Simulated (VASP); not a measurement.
# Si2Ge (P-3m1) in VASP: settings compared, part 2 of 2

VASP 6.6.1.

**3. Single point, PBE**

This run uses another cell than the first one, of 21.42 Å³/atom, 1.024 times its volume.

Input file INCAR:

```
SYSTEM = Si2Ge
  ALGO = Normal
  EDIFF = 1E-6
  ENCUT = 520
  GGA = PE
  ISIF = 2
  ISMEAR = -1
  LASPH = .TRUE.
  LCHARG = .FALSE.
  LREAL = .FALSE.
  LWAVE = .FALSE.
  NBANDS = 31
  NELM = 60
  PREC = Accurate
  SIGMA = 0.02
```

Input file KPOINTS:

```
k-points
0
G
  12 12 4
  0 0 0
```

Input file POSCAR:

```
Si2Ge
1.0
    3.9278932574      0.0000000000      0.0000000000
   -1.9639466287      3.4016553443      0.0000000000
    0.0000000000      0.0000000000      9.6196574842
Si Ge
4 2
Direct
    0.0000000000      0.0000000000      0.8774450207
    0.6666666667      0.3333333333      0.5394605019
    0.3333333333      0.6666666667      0.4605394981
    0.0000000000      0.0000000000      0.1225549793
    0.3333333333      0.6666666667      0.2080309132
    0.6666666667      0.3333333333      0.7919690868
```

Potentials or basis: VASP PAW PBE potentials, release 64 (Si, Ge_d).

Command:

```sh
> cat potpaw_PBE.64/Si/POTCAR potpaw_PBE.64/Ge_d/POTCAR > POTCAR
> mpirun -np 1 vasp_std > vasp.out
```

OUTCAR:

```text
SYSTEM = Si2Ge
   EDIFF = 1E-6
   ENCUT = 520
   GGA = PE
   ISIF = 2
   ISMEAR = -1
   LASPH = .TRUE.
   LREAL = .FALSE.
   NELM = 60
   PREC = Accurate

 ion  position               nearest neighbor table
   1  0.000  0.000  0.877-   4 2.36   6 2.41   6 2.41   6 2.41
   2  0.667  0.333  0.539-   3 2.39   3 2.39   3 2.39   6 2.43
   3  0.333  0.667  0.461-   2 2.39   2 2.39   2 2.39   5 2.43
   4  0.000  0.000  0.123-   1 2.36   5 2.41   5 2.41   5 2.41
   5  0.333  0.667  0.208-   4 2.41   4 2.41   4 2.41   3 2.43
   6  0.667  0.333  0.792-   1 2.41   1 2.41   1 2.41   2 2.43

[... 1022 lines left out ...]
  -------------------------------------------------------------------------------------
  Total       -0.0698912     -0.0698912     -0.0693601     -0.0000000      0.0000000      0.0000000
  in kB       -0.8712114     -0.8712114     -0.8645908     -0.0000000      0.0000000      0.0000000
  external PRESSURE =      -0.8690045 kB  Pullay stress =       0.0000000 kB

 VOLUME and BASIS-vectors are now :
 -----------------------------------------------------------------------------
  energy-cutoff  :      520.00
  volume of cell :      128.53
      direct lattice vectors                 reciprocal lattice vectors
     3.927893257  0.000000000  0.000000000     0.254589403  0.146987260  0.000000000
    -1.963946629  3.401655344  0.000000000     0.000000000  0.293974521  0.000000000
     0.000000000  0.000000000  9.619657484     0.000000000  0.000000000  0.103953805

 POSITION                                       TOTAL-FORCE (eV/Angst)
 -----------------------------------------------------------------------------------
      0.00000      0.00000      8.44072         0.000000     -0.000000     -0.001078
      1.96395      1.13389      5.18943        -0.000000      0.000000      0.000628
     -0.00000      2.26777      4.43023        -0.000000     -0.000000     -0.000628
      0.00000      0.00000      1.17894        -0.000000      0.000000      0.001078
     -0.00000      2.26777      2.00119        -0.000000      0.000000     -0.000338
      1.96395      1.13389      7.61847         0.000000      0.000000      0.000338
 -----------------------------------------------------------------------------------
    total drift:                                0.000000     -0.000000      0.000000

  FREE ENERGIE OF THE ION-ELECTRON SYSTEM (eV)
  ---------------------------------------------------
  free  energy   TOTEN  =       -30.6253861650 eV

  energy  without entropy=      -30.6253861622  energy(sigma->0) =      -30.62538616
```

OSZICAR:

```text
N       E                     dE             d eps       ncg     rms          rms(c)
DAV:   1     0.333698029058E+03    0.33370E+03   -0.20388E+04  5277   0.253E+03
DAV:   2     0.245232533915E+02   -0.30917E+03   -0.29425E+03  4293   0.694E+02
DAV:   3    -0.283258454526E+02   -0.52849E+02   -0.51913E+02  5117   0.151E+02
DAV:   4    -0.309615586682E+02   -0.26357E+01   -0.26299E+01  5416   0.385E+01
DAV:   5    -0.310233385620E+02   -0.61780E-01   -0.61771E-01  5129   0.634E+00    0.723E+00
DAV:   6    -0.307495160817E+02    0.27382E+00   -0.15620E-01  5354   0.224E+00    0.436E+00
DAV:   7    -0.306206652405E+02    0.12885E+00   -0.27108E-01  4878   0.254E+00    0.277E-01
DAV:   8    -0.306236086304E+02   -0.29434E-02   -0.21016E-02  5348   0.123E+00    0.187E-01
DAV:   9    -0.306250734019E+02   -0.14648E-02   -0.22117E-03  4980   0.212E-01    0.835E-02
DAV:  10    -0.306252764317E+02   -0.20303E-03   -0.16047E-04  5571   0.702E-02    0.490E-02
DAV:  11    -0.306253821718E+02   -0.10574E-03   -0.12646E-04  4335   0.491E-02    0.854E-03
DAV:  12    -0.306253848694E+02   -0.26975E-05   -0.69675E-06  5012   0.193E-02    0.407E-03
DAV:  13    -0.306253861463E+02   -0.12769E-05   -0.16922E-06  4049   0.724E-03    0.209E-03
DAV:  14    -0.306253861650E+02   -0.18712E-07   -0.12808E-07  3091   0.463E-03
   1 F= -.30625386E+02 E0= -.30625386E+02  d E =-.285732E-08
```

It took 2.3 min on 1 thread of AMD EPYC 9R45 (Zen 5), shared host; peak memory 0.34 GiB.

Results:

```
Free energy            : -30.6254 eV
Pressure               : -0.1 GPa
Band gap on the k mesh : 0.59 eV, indirect (least direct gap 1.09 eV)
```

**4. Single point, r2SCAN**

Input file POSCAR:

```
Si2Ge
1.0
    3.8969242098      0.0000000000      0.0000000000
   -1.9484621049      3.3748353623      0.0000000000
    0.0000000000      0.0000000000      9.5421087612
Si Ge
4 2
Direct
    0.0000000000      0.0000000000      0.8770714465
    0.6666666667      0.3333333333      0.5398022008
    0.3333333333      0.6666666667      0.4601977992
    0.0000000000      0.0000000000      0.1229285535
    0.3333333333      0.6666666667      0.2080164506
    0.6666666667      0.3333333333      0.7919835494
```

Input file INCAR.step1:

```
SYSTEM = Si2Ge
PREC     = Accurate       ! precision mode
ENCUT    = 520            ! plane-wave cutoff, eV
ISMEAR   = 0              ! smearing method
SIGMA    = 0.01           ! smearing width, eV
LREAL    = .FALSE.        ! projectors in reciprocal space
LASPH    = .TRUE.         ! aspherical terms in the spheres
NELM     = 80             ! most SCF steps
NBANDS   = 31             ! bands
GGA      = PE             ! functional
ALGO     = Normal         ! electronic algorithm
EDIFF    = 1E-4           ! SCF threshold, eV
LWAVE    = .TRUE.         ! write WAVECAR
LCHARG   = .FALSE.        ! write CHGCAR
```

Input file INCAR.step2:

```
SYSTEM = Si2Ge
PREC     = Accurate       ! precision mode
ENCUT    = 520            ! plane-wave cutoff, eV
EDIFF    = 1E-7           ! SCF threshold, eV
ISMEAR   = 0              ! smearing method
SIGMA    = 0.01           ! smearing width, eV
LREAL    = .FALSE.        ! projectors in reciprocal space
LASPH    = .TRUE.         ! aspherical terms in the spheres
NELM     = 80             ! most SCF steps
ALGO     = Normal         ! electronic algorithm
ISIF     = 2              ! what is computed and relaxed
LWAVE    = .FALSE.        ! write WAVECAR
LCHARG   = .FALSE.        ! write CHGCAR
METAGGA  = R2SCAN         ! meta-GGA
LMIXTAU  = .TRUE.       
NBANDS   = 31             ! bands
ISTART   = 1
```

Input file KPOINTS:

```
regular mesh
0
G
  12 12 4
  0 0 0
```

Command:

```sh
> cat potpaw_PBE.64/Si/POTCAR potpaw_PBE.64/Ge_d/POTCAR > POTCAR
> cp INCAR.step1 INCAR
> mpirun -np 1 vasp_std > vasp.out
> cp INCAR.step2 INCAR
> mpirun -np 1 vasp_std > vasp.out
```

Run time: 11 min. Hardware: 1 thread of AMD EPYC 9R45 (Zen 5), shared host; peak memory 0.37 GiB.

Results (log left out):

| Property | Result |
| --- | --- |
| Free energy | -62.7770 eV |
| Pressure | -0.1 GPa |
| Largest force | 0.018 eV/Å |
| Band gap on the k mesh | 0.77 eV, indirect (least direct gap 1.52 eV) |

Forces on the atoms (eV/Å):
```
Si   0.000  0.000  0.018
Si   0.000  0.000 -0.017
Si   0.000  0.000  0.017
Si   0.000  0.000 -0.018
Ge   0.000  0.000  0.010
Ge   0.000  0.000 -0.010
```

Levels at points of the mesh, in eV from the valence-band top:
```tsv
k point	band 18	band 19	band 20	band 21	band 22	band 23	band 24	band 25	band 26	band 27
(0.00, 0.00, 0.00)	-1.04	-1.04	-0.03	0.00	0.00	1.52	1.66	2.68	2.68	2.70
(0.50, 0.00, 0.00)	-3.12	-3.02	-2.98	-2.03	-1.90	0.92	0.93	2.12	2.34	4.19
(0.00, 0.00, 0.50)	-1.41	-0.59	-0.59	-0.42	-0.42	1.41	2.23	2.24	3.25	3.25
(0.50, 0.00, 0.50)	-3.84	-2.86	-2.74	-1.37	-1.36	1.11	1.38	1.44	2.95	3.10
```

Caveat: the PAW data sets were made with another functional, which shifts forces and pressure a little.

**5. Overview**

```csv
level,cell,smearing,gap on the mesh (eV),pressure (GPa),largest force (eV/Å)
PBE,"a = 3.897, b = 3.897, c = 9.542 Å, angles 90.0, 90.0, 120.0°, 6 atoms",fermi-dirac 0.02 eV,0.57,1.9,0.07
PBE,"a = 3.928, b = 3.928, c = 9.620 Å, angles 90.0, 90.0, 120.0°, 6 atoms",fermi-dirac 0.02 eV,0.59,-0.1,-
r2SCAN,"a = 3.897, b = 3.897, c = 9.542 Å, angles 90.0, 90.0, 120.0°, 6 atoms",gaussian 0.01 eV,0.77,-0.1,0.02
```

Alike in all rows: task single point; potentials or basis VASP PAW PBE potentials, release 64 (Si, Ge_d); no spin polarisation; k mesh 12 × 12 × 4; cutoff (eV) 520.

Caveats: the PAW data sets were made with another functional, which shifts forces and pressure a little (some runs).

Total energies depend on the potentials used, so only differences within one code and one set of settings carry meaning.
